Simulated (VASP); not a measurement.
# K2NaCrF6 (Fm-3m) in VASP: further runs

The runs below take K2NaCrF6 through single point, with LDA.

Everything below comes from runs of VASP 6.6.1. Logs are shortened: lines on timing, memory, paths and dates and some standing lists are left out, and cuts for length are marked.

## 1. The cell of the first run

It takes space group Fm-3m (No. 225, cubic). The conventional cell has a = 8.374 Å, b = 8.374 Å, c = 8.374 Å, α = 90.00°, β = 90.00°, γ = 90.00°. Within 2.5 Å of Cr (site symmetry m-3m) lie 6 F at 1.92 Å. Within 2.5 Å of F (site symmetry 4mm) lie 1 Cr at 1.92 Å and 1 Na at 2.27 Å. Within 3.9 Å of K (site symmetry -43m) lie 12 F at 2.97 Å and 4 Cr at 3.63 Å and 4 Na at 3.63 Å. Within 3.0 Å of Na (site symmetry m-3m) lie 6 F at 2.27 Å.

## 2. Single point, LDA

Input file INCAR:

```
SYSTEM = K2NaCrF6
PREC = Accurate
ENCUT = 520
EDIFF = 1E-6
ISMEAR = 1
SIGMA = 0.1128
LREAL = .False.
LASPH = .True.
NELM = 80
ALGO = Normal
ISIF = 2
LWAVE = .False.
LCHARG = .False.
NBANDS = 50
```

Input file KPOINTS:

```
regular mesh
0
Gamma
  4 4 4
  0 0 0
```

Input file POSCAR:

```
K2NaCrF6
1.0
    0.0000000000      4.1871494700      4.1871494700
    4.1871494700      0.0000000000      4.1871494700
    4.1871494700      4.1871494700      0.0000000000
Cr F K Na
1 6 2 1
Direct
    0.0000000000      0.0000000000      0.0000000000
    0.7707000000      0.2293000000      0.2293000000
    0.2293000000      0.7707000000      0.2293000000
    0.2293000000      0.7707000000      0.7707000000
    0.7707000000      0.2293000000      0.7707000000
    0.2293000000      0.2293000000      0.7707000000
    0.7707000000      0.7707000000      0.2293000000
    0.2500000000      0.2500000000      0.2500000000
    0.7500000000      0.7500000000      0.7500000000
    0.5000000000      0.5000000000      0.5000000000
```

Potentials or basis: VASP PAW LDA potentials, release 64 (Cr_pv, F, K_sv, Na_pv).

The run is started by

```sh
> cat potpaw_LDA.64/Cr_pv/POTCAR potpaw_LDA.64/F/POTCAR potpaw_LDA.64/K_sv/POTCAR potpaw_LDA.64/Na_pv/POTCAR > POTCAR
> mpirun -np 1 vasp_std > vasp.out
```

OUTCAR:

```text
SYSTEM = K2NaCrF6
   PREC = Accurate
   ENCUT = 520
   EDIFF = 1E-6
   ISMEAR = 1
   LREAL = .False.
   LASPH = .True.
   NELM = 80
   ISIF = 2

 ion  position               nearest neighbor table
   1  0.000  0.000  0.000-   2 1.92   3 1.92   4 1.92   5 1.92   6 1.92   7 1.92
   2  0.771  0.229  0.229-   1 1.92  10 2.27
   3  0.229  0.771  0.229-   1 1.92  10 2.27
   4  0.229  0.771  0.771-   1 1.92  10 2.27
   5  0.771  0.229  0.771-   1 1.92  10 2.27
   6  0.229  0.229  0.771-   1 1.92  10 2.27
   7  0.771  0.771  0.229-   1 1.92  10 2.27
   8  0.250  0.250  0.250-
   9  0.750  0.750  0.750-
  10  0.500  0.500  0.500-   2 2.27   3 2.27   4 2.27   5 2.27   6 2.27   7 2.27

  LATTYP: Found a face centered cubic cell.
 ALAT       =     8.3742989400

  Lattice vectors:

 A1 = (   0.0000000000,   4.1871494700,   4.1871494700)
 A2 = (   4.1871494700,   0.0000000000,   4.1871494700)
 A3 = (   4.1871494700,   4.1871494700,   0.0000000000)

Analysis of symmetry for initial positions (statically):
=====================================================================
 Subroutine PRICEL returns:
 Original cell was already a primitive cell.

 Routine SETGRP: Setting up the symmetry group for a
 face centered cubic supercell.

 Subroutine GETGRP returns: Found 48 space group operations
 (whereof 48 operations were pure point group operations)
 out of a pool of 48 trial point group operations.

The static configuration has the point symmetry O_h .

Analysis of symmetry for dynamics (positions and initial velocities):
=====================================================================
 Subroutine PRICEL returns:
 Original cell was already a primitive cell.

 Routine SETGRP: Setting up the symmetry group for a
 face centered cubic supercell.

 Subroutine GETGRP returns: Found 48 space group operations
 (whereof 48 operations were pure point group operations)
 out of a pool of 48 trial point group operations.

The dynamic configuration has the point symmetry O_h .

 Subroutine INISYM returns: Found 48 space group operations
 (whereof 48 operations are pure point group operations),
 and found     1 'primitive' translations

----------------------------------------------------------------------------------------

                                     Primitive cell

  volume of cell :     146.8201

  direct lattice vectors                    reciprocal lattice vectors
     0.000000000  4.187149470  4.187149470    -0.119412981  0.119412981  0.119412981
     4.187149470  0.000000000  4.187149470     0.119412981 -0.119412981  0.119412981
     4.187149470  4.187149470  0.000000000     0.119412981  0.119412981 -0.119412981

  length of vectors
     5.921523568  5.921523568  5.921523568     0.206829350  0.206829350  0.206829350

  position of ions in fractional coordinates (direct lattice)
     0.000000000  0.000000000  0.000000000
     0.770700000  0.229300000  0.229300000
     0.229300000  0.770700000  0.229300000
     0.229300000  0.770700000  0.770700000
     0.770700000  0.229300000  0.770700000
     0.229300000  0.229300000  0.770700000
     0.770700000  0.770700000  0.229300000
     0.250000000  0.250000000  0.250000000
     0.750000000  0.750000000  0.750000000
     0.500000000  0.500000000  0.500000000

  ion indices of the primitive-cell ions
   primitive index   ion index
                 1           1
                 2           2
                 3           3
                 4           4
                 5           5
                 6           6
                 7           7
                 8           8
                 9           9
                10          10

----------------------------------------------------------------------------------------

 KPOINTS: regular mesh

Automatic generation of k-mesh.
 Grid dimensions read from file:
 generate k-points for:    4    4    4

 Generating k-lattice:

  Cartesian coordinates                     Fractional coordinates (reciprocal lattice)
    -0.029853245  0.029853245  0.029853245     0.250000000  0.000000000  0.000000000
     0.029853245 -0.029853245  0.029853245     0.000000000  0.250000000  0.000000000
     0.029853245  0.029853245 -0.029853245     0.000000000  0.000000000  0.250000000

  Length of vectors
     0.051707338  0.051707338  0.051707338

  Shift w.r.t. Gamma in fractional coordinates (k-lattice)
     0.000000000  0.000000000  0.000000000

 Subroutine IBZKPT returns following result:
 ===========================================

 Found      8 irreducible k-points:

 Following reciprocal coordinates:
            Coordinates               Weight
  0.000000  0.000000  0.000000      1.000000
  0.250000  0.000000  0.000000      8.000000
  0.500000  0.000000  0.000000      4.000000
  0.250000  0.250000  0.000000      6.000000
  0.500000  0.250000  0.000000     24.000000
 -0.250000  0.250000  0.000000     12.000000
  0.500000  0.500000  0.000000      3.000000
 -0.250000  0.500000  0.250000      6.000000
   k-points           NKPTS =      8   k-points in BZ     NKDIM =      8   number of bands    NBANDS=     50
   number of dos      NEDOS =    301   number of ions     NIONS =     10
   total plane-waves  NPLWV = 110592
   dimension x,y,z NGX =    48 NGY =   48 NGZ =   48
   dimension x,y,z NGXF=    96 NGYF=   96 NGZF=   96
   ions per type =               1   6   2   1
   NGX,Y,Z   is equivalent  to a cutoff of  13.48, 13.48, 13.48 a.u.
   NGXF,Y,Z  is equivalent  to a cutoff of  26.95, 26.95, 26.95 a.u.
 SYSTEM =  K2NaCrF6
   PREC   = accura    normal or accurate (medium, high low for compatibility)
   ISTART =      0    job   : 0-new  1-cont  2-samecut
   ICHARG =      2    charge: 1-file 2-atom 10-const
   ISPIN  =      1    spin polarized calculation?
   LNONCOLLINEAR =      F non collinear calculations
   LSORBIT =      F    spin-orbit coupling
   LASPH  =      T    aspherical Exc in radial PAW
   ENCUT  =  520.0 eV  38.22 Ry    6.18 a.u.  11.01 11.01 11.01*2*pi/ulx,y,z
   NELM   =     80;   NELMIN=  2; NELMDL= -5     # of ELM steps
   EDIFF  = 0.1E-05   stopping-criterion for ELM
   LREAL  =      F    real-space projection
   EDIFFG = 0.1E-04   stopping-criterion for IOM
   NSW    =      0    number of steps for IOM
   IBRION =     -1    ionic relax: 0-MD 1-quasi-New 2-CG
   NFREE  =      0    steps in history (QN), initial steepest desc. (CG)
   ISIF   =      2    stress and relaxation
   ISYM   =      2    0-nonsym 1-usesym 2-fastsym
   POTIM  = 0.5000    time-step for ionic-motion
   TEBEG  =    0.0;   TEEND  =   0.0 temperature during run
   PSTRESS=    0.0 pullay stress
   NELECT =      79.0000    total number of electrons
   NUPDOWN=      -1.0000    fix difference up-down
   EMIN   =  10.00;   EMAX   =-10.00  energy-range for DOS
   EFERMI =   0.00;   METHOD = LEGACY
   ISMEAR =     1;   SIGMA  =   0.11  broadening in eV -4-tet -1-fermi 0-gaus
   EFERMI_NEDOS =   21; number of points for ismear=-14 and -15
   IALGO  =     38    algorithm
   IMIX   =      4    mixing-type and parameters
     AMIX     =   0.40;   BMIX     =  1.00
     AMIX_MAG =   1.60;   BMIX_MAG =  1.00
  volume/ion in A,a.u.               =      14.68        99.08
  Fermi-wavevector in a.u.,A,eV,Ry     =   1.331544  2.516253 24.123244  1.773008
  Thomas-Fermi vector in A             =   2.460547
   LORBIT       =      0    0 simple, 1 ext, 2 COOP (PROOUT), +10 PAW based schemes
   GGA     = CA    functional components
   LHFCALC =     F    Hartree Fock is set to
   AEXX    =    0.0000 exact exchange contribution
   IVDW    =     0    specifies the selected vdW correction
   LEPSILON=     F    determine dielectric tensor
   LRPA    =     F    only Hartree local field effects (RPA)
 non-spin polarized calculation
 Methfessel and Paxton  Order N= 1 SIGMA  =   0.11
  energy-cutoff  :      520.00
  volume of cell :      146.82
 maximum number of plane-waves:      3984
 NGX is ok and might be reduce to    48
   NGX = 21   NGY = 21   NGZ = 21

 number of electron      79.0000049 magnetization

 Free energy of the ion-electron system (eV)
  ---------------------------------------------------
  ext. energy  EPLUGINS =         0.00000000
  ---------------------------------------------------
  free energy    TOTEN  =       -54.71753155 eV

  energy without entropy =      -54.64421173  energy(sigma->0) =      -54.69309161

 E-fermi :   1.9106     XC(G=0):  -9.8655

 val. band max:        1.9086912784   @ k =  -0.2500   0.5000   0.2500
 cond. band min:       1.9151671035   @ k =   0.2500   0.2500   0.0000
 fundamental gap:      0.0064758251
 Fermi energy:         1.9105992735

 k-point     1 :       0.0000    0.0000    0.0000
  band No.  band energies     occupation
      1     -41.8194      2.00000
      2     -41.8194      2.00000
      3     -41.8194      2.00000
      4     -28.0056      2.00000
      5     -27.9745      2.00000
      6     -22.1190      2.00000
[... 42 lines left out ...]
     49       7.6367      0.00000
     50       7.6367      0.00000

 k-point     2 :       0.2500    0.0000    0.0000
  band No.  band energies     occupation
      1     -41.8194      2.00000
      2     -41.8194      2.00000
      3     -41.8194      2.00000
      4     -27.9999      2.00000
      5     -27.9780      2.00000
      6     -22.1685      2.00000
[... 42 lines left out ...]
     49       8.0306      0.00000
     50       8.0306      0.00000

 k-point     3 :       0.5000    0.0000    0.0000
  band No.  band energies     occupation
      1     -41.8194      2.00000
      2     -41.8194      2.00000
      3     -41.8194      2.00000
      4     -27.9881      2.00000
      5     -27.9878      2.00000
      6     -22.2047      2.00000
[... 254 lines left out ...]
     49       8.8347      0.00000
     50       8.8940      0.00000

 k-point     8 :      -0.2500    0.5000    0.2500
  band No.  band energies     occupation
      1     -41.8194      2.00000
      2     -41.8194      2.00000
      3     -41.8194      2.00000
      4     -27.9872      2.00000
      5     -27.9872      2.00000
      6     -22.1282      2.00000
[... 42 lines left out ...]
     49       8.3909      0.00000
     50       8.3909      0.00000

------------------------ aborting loop because EDIFF is reached ----------------------------------------

  FORCE on cell =-STRESS in cart. coord.  units (eV):
  Direction    XX          YY          ZZ          XY          YZ          ZX
  --------------------------------------------------------------------------------------
  -------------------------------------------------------------------------------------
  Total       -6.0932613     -6.0932613     -6.0932613     -0.0000000      0.0000000     -0.0000000
  in kB      -66.4928573    -66.4928573    -66.4928573     -0.0000000      0.0000000     -0.0000000
  external PRESSURE =     -66.4928573 kB  Pullay stress =       0.0000000 kB

 VOLUME and BASIS-vectors are now :
 -----------------------------------------------------------------------------
  energy-cutoff  :      520.00
  volume of cell :      146.82
      direct lattice vectors                 reciprocal lattice vectors
     0.000000000  4.187149470  4.187149470    -0.119412981  0.119412981  0.119412981
     4.187149470  0.000000000  4.187149470     0.119412981 -0.119412981  0.119412981
     4.187149470  4.187149470  0.000000000     0.119412981  0.119412981 -0.119412981

 POSITION                                       TOTAL-FORCE (eV/Angst)
 -----------------------------------------------------------------------------------
      0.00000      0.00000      0.00000         0.000000      0.000000      0.000000
      1.92023      4.18715      4.18715        -0.355956      0.000000      0.000000
      4.18715      1.92023      4.18715         0.000000     -0.355956      0.000000
      6.45407      4.18715      4.18715         0.355956      0.000000      0.000000
      4.18715      6.45407      4.18715         0.000000      0.355956      0.000000
      4.18715      4.18715      1.92023         0.000000      0.000000     -0.355956
      4.18715      4.18715      6.45407         0.000000      0.000000      0.355956
      2.09357      2.09357      2.09357         0.000000      0.000000      0.000000
      6.28072      6.28072      6.28072         0.000000      0.000000      0.000000
      4.18715      4.18715      4.18715         0.000000      0.000000      0.000000
 -----------------------------------------------------------------------------------
    total drift:                                0.000000      0.000000      0.000000

  FREE ENERGIE OF THE ION-ELECTRON SYSTEM (eV)
  ---------------------------------------------------
  free  energy   TOTEN  =       -54.7175315517 eV

  energy  without entropy=      -54.6442117315  energy(sigma->0) =      -54.69309161
```

It took 2.3 min on 1 thread of Intel Xeon 8259CL, shared host; peak memory 0.29 GiB.

Results:

| Item | Value |
| --- | --- |
| Free energy | -54.7175 eV |
| Pressure | -6.6 GPa |
| Largest force | 0.356 eV/Å |
| Band gap on the k mesh | zero (an odd number of electrons rules out a gap without spin polarisation) |

Forces on the atoms (eV/Å):
```
Cr   0.000  0.000  0.000
F   -0.356  0.000  0.000
F    0.000 -0.356  0.000
F    0.356  0.000  0.000
F    0.000  0.356  0.000
F    0.000  0.000 -0.356
F    0.000  0.000  0.356
K    0.000  0.000  0.000
K    0.000  0.000  0.000
Na   0.000  0.000  0.000
```

Caveat: the cell stands under tension; an odd number of electrons without spin polarisation forces a metal; a magnetic or distorted state may lie lower; the run has no spin polarisation; semilocal functionals often make such compounds metallic where correlation or magnetic order opens a gap, which also shifts bond lengths. Spin polarisation is off, so any magnetic state and its effect on volume and gap are missing.

[end of part 1 of 2]
